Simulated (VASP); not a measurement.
A run of VASP 6.6.1 is set up as follows.

File INCAR:

```
PREC     = Accurate       # precision mode
ENCUT    = 500            # plane-wave cutoff, eV
EDIFF    = 1E-6           # SCF threshold, eV
ISMEAR   = -1             # smearing method
SIGMA    = 0.02           # smearing width, eV
LREAL    = F              # projectors in reciprocal space
LASPH    = T              # aspherical terms in the spheres
NELM     = 120            # most SCF steps
ALGO     = Normal         # electronic algorithm
ISIF     = 2              # what is computed and relaxed
LWAVE    = F              # write WAVECAR
LCHARG   = F              # write CHGCAR
GGA      = PE             # functional
NBANDS   = 16             # bands
GGA_COMPAT= F
```

File KPOINTS:

```
Automatic mesh
0
Gamma
  10 10 10
```

Contents of POSCAR:

```
InP
1.0
    0.0000000000      2.9797366494      2.9797366494
    2.9797366494      0.0000000000      2.9797366494
    2.9797366494      2.9797366494      0.0000000000
In P
1 1
Direct
    0.0000000000      0.0000000000      0.0000000000
    0.2500000000      0.2500000000      0.2500000000
```

Potentials or basis: VASP PAW PBE potentials, release 64 (In_d, P).

Run with:

```bash
$ cat potpaw_PBE.64/In_d/POTCAR potpaw_PBE.64/P/POTCAR > POTCAR
$ mpirun -np 1 vasp_std > vasp.out
```

**Question.** Estimate the pressure.

**Answer.** 0.0 GPa.

**Question.** Estimate the band gap on the k mesh.

**Answer.** 0.44 eV.

Caveat: semilocal functionals underestimate gaps, and a narrow one can read as zero; spin-orbit coupling is left out, which moves the levels of the heavy elements.

The PBE single point behind this (2 atoms in its input) needed 23 s of wall time on one MPI rank of Intel Xeon 8481C. The host was shared, so the time is rough.
